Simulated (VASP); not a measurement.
# TiAl30 (a cell with a defect) in VASP: further runs, part 2 of 2

VASP 6.6.1.

## Step 4: Single point, PBE

File INCAR:

```
SYSTEM = TiAl30
PREC = Accurate
ENCUT = 520
EDIFF = 1E-6
ISMEAR = 0
SIGMA = 0.15
LREAL = Auto
LASPH = .True.
NELM = 60
ALGO = Normal
ISIF = 2
LWAVE = .False.
LCHARG = .False.
GGA = PE
NBANDS = 72
```

File KPOINTS:

```
regular mesh
0
Gamma
  3 3 3
  0 0 0
```

File POSCAR:

```
TiAl30
1.0
    8.1000000000      0.0000000000      0.0000000000
    0.0000000000      8.1000000000      0.0000000000
    0.0000000000      0.0000000000      8.1000000000
Ti Al
1 30
Direct
    0.5902755556     -0.0873059259     -0.0000385185
    0.7467402469      0.2416201235     -0.0000114815
    0.7562508642      0.0038611111      0.2722866667
   -0.0164533333     -0.0047634568     -0.0000217284
    0.2471222222      0.2518308642     -0.0000039506
    0.5048429630      0.5161948148     -0.0000203704
    0.2558830864      0.0000155556      0.2402296296
    0.4993111111      0.2427356790      0.2395629630
    0.7501919753      0.5033469136      0.2432365432
    0.4931818519      0.0060998765      0.4999762963
    0.7471996296      0.2595028395      0.4998646914
    0.7565037037      0.0040850617      0.7272849383
   -0.0000062963      0.4992562963     -0.0000237037
    0.2590795062      0.7537538272     -0.0000054321
    0.0019417284      0.2523645679      0.2513834568
    0.2478402469      0.4981498765      0.2500471605
    0.4967409877      0.7443793827      0.2708201235
    0.0080455556      0.0011604938      0.4998808642
    0.2507486420      0.2497087654      0.5000602469
    0.4976507407      0.4929982716      0.4998896296
    0.7551706173      0.7441795062      0.4999722222
    0.2558895062     -0.0000537037      0.7596786420
    0.4993781481      0.2427234568      0.7603509877
    0.7501543210      0.5032893827      0.7566412346
   -0.0044830864      0.7489416049      0.2427271605
    0.0005634568      0.4998861728      0.5000503704
    0.2415062963      0.7515749383      0.4999032099
    0.0019380247      0.2523251852      0.7486153086
    0.2478522222      0.4981519753      0.7499427160
    0.4965335802      0.7441167901      0.7287916049
   -0.0044909877      0.7489979012      0.7571914815
```

Launch:

```sh
$ cat potpaw_PBE.64/Ti_sv/POTCAR potpaw_PBE.64/Al/POTCAR > POTCAR
$ mpirun -np 1 vasp_std > vasp.out
```

Run time: 18 min. Hardware: 1 thread of Intel Xeon 8481C, shared host; peak memory 0.67 GiB.

It converged, with:

```
Free energy            : -119.6799 eV
Pressure               : -1.2 GPa
Largest force          : 0.703 eV/Å
Band gap on the k mesh : zero (bands 51 and 52 overlap by 0.18 eV)
```

Forces in eV/Å, atoms in the order of the input:
```
Ti  -0.508  0.485 -0.022
Al   0.039  0.046 -0.002
Al   0.017 -0.059 -0.021
Al  -0.021 -0.012 -0.001
Al   0.004 -0.002 -0.002
Al   0.008  0.015 -0.001
Al   0.037 -0.018 -0.020
Al   0.025 -0.025 -0.019
Al   0.021 -0.036  0.025
Al   0.009 -0.001  0.000
Al  -0.012 -0.034 -0.002
Al   0.004 -0.067  0.041
Al   0.001 -0.003 -0.001
Al  -0.043 -0.041 -0.001
Al   0.011 -0.020  0.005
Al   0.015 -0.016  0.013
Al   0.051 -0.024 -0.012
Al  -0.020  0.007 -0.001
Al   0.022 -0.026 -0.002
Al   0.007  0.005 -0.001
Al   0.021 -0.011  0.000
Al   0.037 -0.016  0.022
Al   0.024 -0.025  0.019
Al   0.022 -0.034 -0.024
Al   0.047 -0.017  0.025
Al   0.029 -0.032 -0.001
Al   0.019  0.024 -0.001
Al   0.012 -0.017 -0.006
Al   0.014 -0.017 -0.014
Al   0.060 -0.010  0.030
Al   0.047 -0.018 -0.026
```

Stress tensor (GPa, compression positive):
```
-1.82 -0.43  0.00
-0.43 -1.77  0.00
 0.00  0.00  0.03
```

Levels at points of the mesh, in eV from the Fermi level:
```
           k point  band 49  band 50  band 51  band 52  band 53  band 54
(0.00, 0.00, 0.00)    -0.23     0.12     0.14     0.17     0.32     0.33
```

## Step 5: Single point, PBE

File INCAR:

```
PREC     = Accurate       # precision mode
ENCUT    = 520            # plane-wave cutoff, eV
EDIFF    = 1E-7           # SCF threshold, eV
ISMEAR   = 0              # smearing method
SIGMA    = 0.15           # smearing width, eV
LREAL    = Auto         
LASPH    = T              # aspherical terms in the spheres
NELM     = 80             # most SCF steps
ALGO     = Normal         # electronic algorithm
ISIF     = 2              # what is computed and relaxed
LWAVE    = F              # write WAVECAR
LCHARG   = F              # write CHGCAR
GGA      = PE             # functional
NBANDS   = 72             # bands
```

File KPOINTS:

```
Automatic mesh
0
Gamma
  3 3 3
```

File POSCAR:

```
TiAl30
1.0
    8.1000000000      0.0000000000      0.0000000000
    0.0000000000      8.1000000000      0.0000000000
    0.0000000000      0.0000000000      8.1000000000
Ti Al
1 30
Direct
    0.7306996296     -0.2293270370     -0.0002296296
    0.7436371605      0.2326820988     -0.0000095062
    0.7480672840      0.0020704938      0.2594877778
   -0.0021737037     -0.0015725926     -0.0000053086
    0.2524059259      0.2474837037      0.0000501235
    0.5021409877      0.5030571605     -0.0000146914
    0.2512892593      0.0013408642      0.2474097531
    0.4980765432      0.2484632099      0.2472702469
    0.7483029630      0.5047190123      0.2438287654
    0.4964730864      0.0031712346      0.4999553086
    0.7531004938      0.2535802469      0.4999164198
    0.7481217284      0.0020544444      0.7404233333
   -0.0030965432      0.5024481481      0.0000216049
    0.2661553086      0.7557750617     -0.0000132099
   -0.0001688889      0.2522714815      0.2495288889
    0.2479170370      0.5001980247      0.2487434568
    0.4983711111      0.7526475309      0.2584313580
    0.0050375309     -0.0028877778      0.4999433333
    0.2479098765      0.2522323457      0.5000761728
    0.5021750617      0.4956702469      0.4999232099
    0.7530801235      0.7463392593      0.4999765432
    0.2512902469      0.0013424691      0.7526134568
    0.4980598765      0.2484754321      0.7527424691
    0.7482759259      0.5047370370      0.7561609877
   -0.0050554321      0.7514793827      0.2437893827
   -0.0015655556      0.5016869136      0.5000671605
    0.2470864198      0.7459980247      0.4999159259
   -0.0001653086      0.2522633333      0.7506034568
    0.2478911111      0.5001703704      0.7513756790
    0.4983495062      0.7525440741      0.7414686420
   -0.0050680247      0.7515114815      0.7562013580
```

Launch:

```sh
$ cat potpaw_PBE.64/Ti_sv/POTCAR potpaw_PBE.64/Al/POTCAR > POTCAR
$ mpirun -np 1 vasp_std > vasp.out
```

It took 18 min on 1 thread of Intel Xeon 8481C, shared host; peak memory 0.67 GiB.

Results (log left out):

- Free energy: -120.4717 eV
- Pressure: -1.4 GPa
- Largest force: 0.603 eV/Å
- Band gap on the k mesh: zero (bands 51 and 52 overlap by 0.19 eV)

Forces in eV/Å, atoms in the order of the input:
```
Ti   0.420 -0.432  0.012
Al  -0.021  0.026  0.000
Al  -0.056 -0.043 -0.119
Al   0.021  0.013  0.001
Al  -0.003  0.000  0.000
Al  -0.015 -0.030  0.001
Al  -0.018  0.034  0.025
Al  -0.026  0.024  0.027
Al  -0.013 -0.020  0.045
Al   0.005  0.003  0.001
Al  -0.020 -0.039  0.003
Al  -0.058 -0.038  0.115
Al  -0.036  0.040  0.000
Al  -0.022  0.022  0.000
Al  -0.038  0.008 -0.008
Al  -0.011  0.036  0.000
Al   0.038  0.047 -0.105
Al  -0.068  0.025  0.002
Al  -0.037  0.033 -0.002
Al  -0.012  0.053  0.001
Al  -0.030  0.036 -0.001
Al  -0.017  0.033 -0.027
Al  -0.024  0.023 -0.029
Al  -0.012 -0.024 -0.048
Al   0.031  0.014  0.049
Al  -0.021  0.018 -0.001
Al   0.026  0.032  0.004
Al  -0.040  0.007  0.007
Al  -0.010  0.037 -0.002
Al   0.035  0.050  0.101
Al   0.035  0.013 -0.052
```

Stress tensor (GPa, compression positive):
```
-1.60 -0.34  0.00
-0.34 -1.64  0.00
 0.00  0.00 -1.02
```

Levels at points of the mesh, in eV from the Fermi level:
```csv
k point,band 47,band 48,band 49,band 50,band 51,band 52,band 53,band 54,band 55,band 56
"(0.00, 0.00, 0.00)",-0.42,-0.28,-0.28,-0.11,0.18,0.35,0.43,0.47,0.52,0.60
```

## Step 6: The runs side by side

| cell | gap on the mesh (eV) | pressure (GPa) | largest force (eV/Å) |
| --- | --- | --- | --- |
| as given, atomic positions A | none | -1.4 | 0.59 |
| as given, atomic positions B | none | -1.3 | 0.01 |
| as given, atomic positions C | none | -1.2 | 0.70 |
| as given, atomic positions D | none | -1.4 | 0.60 |

Alike in all rows: task single point; level PBE; potentials or basis VASP PAW PBE potentials, release 64 (Ti_sv, Al); no spin polarisation; k mesh 3 × 3 × 3; cutoff (eV) 520; smearing gaussian 0.15 eV.

Absolute energies hang on the potentials; compare differences alone.
